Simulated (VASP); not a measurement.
Wanted: the native input for a VASP 6.6.1 run.

- Task: single point
- Functional: PBE
- Potentials or basis: VASP PAW PBE potentials, release 64 (Sn_d, O_h)
- Cutoff: 1340 eV
- k mesh: 4 × 4 × 4
- Occupations: gaussian, width 0.1 eV
- Spin: no spin polarisation
- Dipole correction: no
- Further INCAR settings: ALGO = Normal; EDIFF = 1e-06; NBANDS = 42

The structure of SnO3 lies in POSCAR:

```
SnO3
1.0
    6.0421142899      0.0000000000      0.0000000000
    0.0000000000      6.0421142899      0.0000000000
    0.0000000000      0.0000000000      6.0421142899
Sn O
2 6
Direct
    0.5000000000      0.5000000000      0.5000000000
    0.0000000000      0.0000000000      0.0000000000
    0.1091221595      0.5000000000      0.5000000000
    0.8908778405      0.5000000000      0.5000000000
    0.5000000000      0.1091221595      0.5000000000
    0.5000000000      0.8908778405      0.5000000000
    0.5000000000      0.5000000000      0.1091221595
    0.5000000000      0.5000000000      0.8908778405
```

The cell was generated, and may not be a known phase.

The input as run:

INCAR

```
SYSTEM = SnO3
  PREC = Accurate
  ENCUT = 1340
  EDIFF = 1E-6
  ISMEAR = 0
  SIGMA = 0.1
  LREAL = .False.
  LASPH = .True.
  NELM = 120
  ALGO = Normal
  ISIF = 2
  LWAVE = .False.
  LCHARG = .False.
  GGA = PE
  NBANDS = 42
  GGA_COMPAT = .False.
```

KPOINTS

```
regular mesh
0
Gamma
  4 4 4
  0 0 0
```

Potentials or basis: VASP PAW PBE potentials, release 64 (Sn_d, O_h).

Launch:

```sh
$ cat potpaw_PBE.64/Sn_d/POTCAR potpaw_PBE.64/O_h/POTCAR > POTCAR
$ mpirun -np 1 vasp_std > vasp.out
```

Results of the run:

```
Pressure               : -0.1 GPa
Largest force          : 0.017 eV/Å
Band gap on the k mesh : zero (bands 32 and 33 overlap by 0.42 eV)
```

Caveat: semilocal functionals underestimate gaps, and a narrow one can read as zero; spin-orbit coupling is left out, which moves the levels of the heavy elements.

It took 4.9 min on 1 thread of Intel(R) Xeon(R) 6975P-C (Granite Rapids), with other jobs on the host, peak memory 0.9 GiB.
